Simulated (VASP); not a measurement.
# CoW3 (P4mm) in VASP: further runs

Runs on CoW3. Level: PBEsol. Tasks: single point.

Program: VASP 6.6.1. These are calculated values, not measurements. Logs are shortened: lines on timing, memory, paths and dates and some standing lists are left out, and cuts for length are marked.

### 1 The cell of the first run

Symmetry: P4mm, No. 99, tetragonal system. The conventional cell has a = 3.858 Å, b = 3.858 Å, c = 3.858 Å, α = 90.00°, β = 90.00°, γ = 90.00°. Co (site symmetry 4mm) has 12 W at 2.40 to 3.10 Å within 3.2 Å. Within 3.2 Å of W (site symmetry 2mm) lie 4 Co at 2.40 to 3.10 Å and 8 W at 2.73 Å. Within 3.6 Å of W (site symmetry 4mm) lie 8 W at 2.73 Å and 4 Co at 2.77 Å.

### 2 Single point, PBEsol (all Co atoms moved -0.500 Å, as atom 1 along Cartesian [0 0 1])

Contents of INCAR:

```
PREC = Accurate
ENCUT = 520
EDIFF = 1E-6
ISMEAR = 0
SIGMA = 0.15
LREAL = False
LASPH = True
NELM = 60
ALGO = Fast
ISIF = 2
LWAVE = False
LCHARG = False
GGA = PS
NBANDS = 34
```

Contents of KPOINTS:

```
regular mesh
0
Gamma
  12 12 12
```

Contents of POSCAR:

```
CoW3
1.0
    3.8582449849      0.0000000000      0.0000000000
    0.0000000000      3.8582449849      0.0000000000
    0.0000000000      0.0000000000      3.8582449849
Co W
1 3
Direct
    0.0000000000      0.0000000000     -0.1295926003
    0.0000000000      0.5000000000      0.5000000000
    0.5000000000      0.0000000000      0.5000000000
    0.5000000000      0.5000000000      0.0000000000
```

Potentials or basis: VASP PAW PBE potentials, release 64 (Co, W_sv).

Command:

```sh
> cat potpaw_PBE.64/Co/POTCAR potpaw_PBE.64/W_sv/POTCAR > POTCAR
> mpirun -np 1 vasp_std > vasp.out
```

OUTCAR:

```text
PREC = Accurate
   ENCUT = 520
   EDIFF = 1E-6
   ISMEAR = 0
   LREAL = False
   LASPH = True
   NELM = 60
   ISIF = 2
   GGA = PS

 ion  position               nearest neighbor table
   1  0.000  0.000  0.870-   2 2.40   3 2.40   2 2.40   3 2.40   4 2.77   4 2.77   4 2.77   4 2.77
                             3 3.10   2 3.10   3 3.10   2 3.10
   2  0.000  0.500  0.500-   1 2.40   1 2.40   4 2.73   4 2.73   3 2.73   3 2.73   3 2.73   4 2.73
                             4 2.73   3 2.73   1 3.10   1 3.10
   3  0.500  0.000  0.500-   1 2.40   1 2.40   4 2.73   4 2.73   2 2.73   4 2.73   4 2.73   2 2.73
                             2 2.73   2 2.73   1 3.10   1 3.10
   4  0.500  0.500  0.000-   2 2.73   3 2.73   2 2.73   3 2.73   3 2.73   3 2.73   2 2.73   2 2.73
                             1 2.77   1 2.77   1 2.77   1 2.77

  LATTYP: Found a simple cubic cell.
 ALAT       =     3.8582449849

  Lattice vectors:

 A1 = (   3.8582449849,   0.0000000000,   0.0000000000)
 A2 = (   0.0000000000,   3.8582449849,   0.0000000000)
 A3 = (   0.0000000000,   0.0000000000,   3.8582449849)

Analysis of symmetry for initial positions (statically):
=====================================================================
 Subroutine PRICEL returns:
 Original cell was already a primitive cell.

 Routine SETGRP: Setting up the symmetry group for a
 simple cubic supercell.

 Subroutine GETGRP returns: Found  8 space group operations
 (whereof  8 operations were pure point group operations)
 out of a pool of 48 trial point group operations.

The static configuration has the point symmetry C_4v.

Analysis of symmetry for dynamics (positions and initial velocities):
=====================================================================
 Subroutine PRICEL returns:
 Original cell was already a primitive cell.

 Routine SETGRP: Setting up the symmetry group for a
 simple cubic supercell.

 Subroutine GETGRP returns: Found  8 space group operations
 (whereof  8 operations were pure point group operations)
 out of a pool of 48 trial point group operations.

The dynamic configuration has the point symmetry C_4v.

 Subroutine INISYM returns: Found  8 space group operations
 (whereof  8 operations are pure point group operations),
 and found     1 'primitive' translations

----------------------------------------------------------------------------------------

                                     Primitive cell

  volume of cell :      57.4340

  direct lattice vectors                    reciprocal lattice vectors
     3.858244985  0.000000000  0.000000000     0.259185201  0.000000000  0.000000000
     0.000000000  3.858244985  0.000000000     0.000000000  0.259185201  0.000000000
     0.000000000  0.000000000  3.858244985     0.000000000  0.000000000  0.259185201

  length of vectors
     3.858244985  3.858244985  3.858244985     0.259185201  0.259185201  0.259185201

  position of ions in fractional coordinates (direct lattice)
     0.000000000  0.000000000  0.870407400
     0.000000000  0.500000000  0.500000000
     0.500000000  0.000000000  0.500000000
     0.500000000  0.500000000  0.000000000

  ion indices of the primitive-cell ions
   primitive index   ion index
                 1           1
                 2           2
                 3           3
                 4           4

----------------------------------------------------------------------------------------

 KPOINTS: regular mesh

Automatic generation of k-mesh.
 Grid dimensions read from file:
 generate k-points for:   12   12   12

 Generating k-lattice:

  Cartesian coordinates                     Fractional coordinates (reciprocal lattice)
     0.021598767  0.000000000  0.000000000     0.083333333  0.000000000  0.000000000
     0.000000000  0.021598767  0.000000000     0.000000000  0.083333333  0.000000000
     0.000000000  0.000000000  0.021598767     0.000000000  0.000000000  0.083333333

  Length of vectors
     0.021598767  0.021598767  0.021598767

  Shift w.r.t. Gamma in fractional coordinates (k-lattice)
     0.000000000  0.000000000  0.000000000

 Subroutine IBZKPT returns following result:
 ===========================================

 Found    196 irreducible k-points:

 Following reciprocal coordinates:
            Coordinates               Weight
  0.000000  0.000000  0.000000      1.000000
  0.083333  0.000000  0.000000      4.000000
  0.000000  0.000000  0.083333      2.000000
  0.166667  0.000000  0.000000      4.000000
  0.000000  0.000000  0.166667      2.000000
  0.250000  0.000000  0.000000      4.000000
[... 16 lines left out ...]
  0.000000  0.333333  0.083333      8.000000
  0.083333  0.000000  0.333333      8.000000
 [... further k-points ...]
   k-points           NKPTS =    196   k-points in BZ     NKDIM =    196   number of bands    NBANDS=     34
   number of dos      NEDOS =    301   number of ions     NIONS =      4
   total plane-waves  NPLWV =  27000
[... 28 lines left out ...]
   EMIN   =  10.00;   EMAX   =-10.00  energy-range for DOS
   EFERMI =   0.00;   METHOD = LEGACY
   ISMEAR =     0;   SIGMA  =   0.15  broadening in eV -4-tet -1-fermi 0-gaus
   EFERMI_NEDOS =   21; number of points for ismear=-14 and -15
   IALGO  =     68    algorithm
   IMIX   =      4    mixing-type and parameters
     AMIX     =   0.40;   BMIX     =  1.00
     AMIX_MAG =   1.60;   BMIX_MAG =  1.00
  volume/ion in A,a.u.               =      14.36        96.90
  Fermi-wavevector in a.u.,A,eV,Ry     =   1.573530  2.973541 33.687989  2.475997
  Thomas-Fermi vector in A             =   2.674801
   LORBIT       =      0    0 simple, 1 ext, 2 COOP (PROOUT), +10 PAW based schemes
   GGA     = PS    functional components
   LHFCALC =     F    Hartree Fock is set to
   AEXX    =    0.0000 exact exchange contribution
   IVDW    =     0    specifies the selected vdW correction
   LEPSILON=     F    determine dielectric tensor
   LRPA    =     F    only Hartree local field effects (RPA)
 non-spin polarized calculation
 RMM-DIIS sequential band-by-band and
 Gauss-broadening in eV      SIGMA  =   0.15
  energy-cutoff  :      520.00
  volume of cell :       57.43
 maximum number of plane-waves:      1568
 NGX is ok and might be reduce to    30
   NGX = 15   NGY = 15   NGZ = 15

 number of electron      51.0000018 magnetization

 Free energy of the ion-electron system (eV)
  ---------------------------------------------------
  ext. energy  EPLUGINS =         0.00000000
  ---------------------------------------------------
  free energy    TOTEN  =       -47.30824379 eV

  energy without entropy =      -47.25537455  energy(sigma->0) =      -47.28180917

 E-fermi :  10.9070     XC(G=0): -13.7626

 val. band max:       10.9003088385   @ k =   0.5000   0.4167   0.4167
 cond. band min:      10.9104888606   @ k =   0.3333   0.0000   0.5000
 fundamental gap:      0.0101800221
 Fermi energy:        10.9070056844

 k-point     1 :       0.0000    0.0000    0.0000
  band No.  band energies     occupation
      1     -62.7089      2.00000
      2     -62.5204      2.00000
      3     -62.5179      2.00000
      4     -27.4907      2.00000
      5     -27.4907      2.00000
      6     -27.4853      2.00000
[... 26 lines left out ...]
     33      16.7922      0.00000
     34      17.7096      0.00000

 k-point     2 :       0.0833    0.0000    0.0000
  band No.  band energies     occupation
      1     -62.7060      2.00000
      2     -62.5229      2.00000
      3     -62.5182      2.00000
      4     -27.4793      2.00000
      5     -27.4744      2.00000
      6     -27.4738      2.00000
[... 26 lines left out ...]
     33      16.6041      0.00000
     34      17.7758      0.00000

 k-point     3 :       0.0000    0.0000    0.0833
  band No.  band energies     occupation
      1     -62.7061      2.00000
      2     -62.5207      2.00000
      3     -62.5204      2.00000
      4     -27.4803      2.00000
      5     -27.4803      2.00000
      6     -27.4686      2.00000
[... 26 lines left out ...]
     33      16.6027      0.00000
     34      17.7372      0.00000
[... 704 lines left out ...]
 k-point    23 :       0.0000    0.3333    0.0833
  band No.  band energies     occupation
      1     -62.6661      2.00000
      2     -62.5603      2.00000
      3     -62.5204      2.00000
      4     -27.3667      2.00000
      5     -27.3243      2.00000
      6     -27.2015      2.00000
[... 26 lines left out ...]
     33      15.2089      0.00000
     34      17.2872      0.00000

 k-point    24 :       0.0833    0.0000    0.3333
  band No.  band energies     occupation
      1     -62.6671      2.00000
      2     -62.5576      2.00000
      3     -62.5222      2.00000
      4     -27.3775      2.00000
      5     -27.3431      2.00000
      6     -27.2023      2.00000
[... 26 lines left out ...]
     33      15.2821      0.00000
     34      17.2382      0.00000

 [... further k-points ...]

------------------------ aborting loop because EDIFF is reached ----------------------------------------

  FORCE on cell =-STRESS in cart. coord.  units (eV):
  Direction    XX          YY          ZZ          XY          YZ          ZX
  --------------------------------------------------------------------------------------
  -------------------------------------------------------------------------------------
  Total        5.7289724      5.7289724      1.6831352      0.0000000      0.0000000     -0.0000000
  in kB      159.8151377    159.8151377     46.9526577      0.0000000      0.0000000     -0.0000000
  external PRESSURE =     122.1943110 kB  Pullay stress =       0.0000000 kB

 VOLUME and BASIS-vectors are now :
 -----------------------------------------------------------------------------
  energy-cutoff  :      520.00
  volume of cell :       57.43
      direct lattice vectors                 reciprocal lattice vectors
     3.858244985  0.000000000  0.000000000     0.259185201  0.000000000  0.000000000
     0.000000000  3.858244985  0.000000000     0.000000000  0.259185201  0.000000000
     0.000000000  0.000000000  3.858244985     0.000000000  0.000000000  0.259185201

 POSITION                                       TOTAL-FORCE (eV/Angst)
 -----------------------------------------------------------------------------------
      0.00000      0.00000      3.35824        -0.000000     -0.000000      3.233573
      0.00000      1.92912      1.92912         0.000000     -0.000000     -1.898231
      1.92912      0.00000      1.92912        -0.000000     -0.000000     -1.898231
      1.92912      1.92912      0.00000        -0.000000      0.000000      0.562888
 -----------------------------------------------------------------------------------
    total drift:                                0.000000      0.000000      0.001042

  FREE ENERGIE OF THE ION-ELECTRON SYSTEM (eV)
  ---------------------------------------------------
  free  energy   TOTEN  =       -47.3082437933 eV

  energy  without entropy=      -47.2553745460  energy(sigma->0) =      -47.28180917
```

Run time: 6.7 min. Hardware: 1 thread of Intel Xeon Platinum 8259CL at 2.50GHz (Skylake/Cascade Lake), shared host; peak memory 0.4 GiB.

Results:

| Item | Value |
| --- | --- |
| Free energy | -47.3082 eV |
| Pressure | 12.2 GPa |
| Largest force | 3.234 eV/Å |
| Band gap on the k mesh | zero (an odd number of electrons rules out a gap without spin polarisation) |

Forces in eV/Å, atoms in the order of the input:
```
Co   0.000  0.000  3.234
W    0.000  0.000 -1.898
W    0.000  0.000 -1.898
W    0.000  0.000  0.563
```

Caveat: the cell differs from its parent crystal (all Co atoms moved -0.500 Å, as atom 1 along Cartesian [0 0 1]); the stress differs along the axes, from 5 to 16 GPa; the PAW data sets were made with another functional, which shifts forces and pressure a little; spin-orbit coupling is left out, which moves the levels of the heavy elements; the run has no spin polarisation.

[end of part 1 of 2]
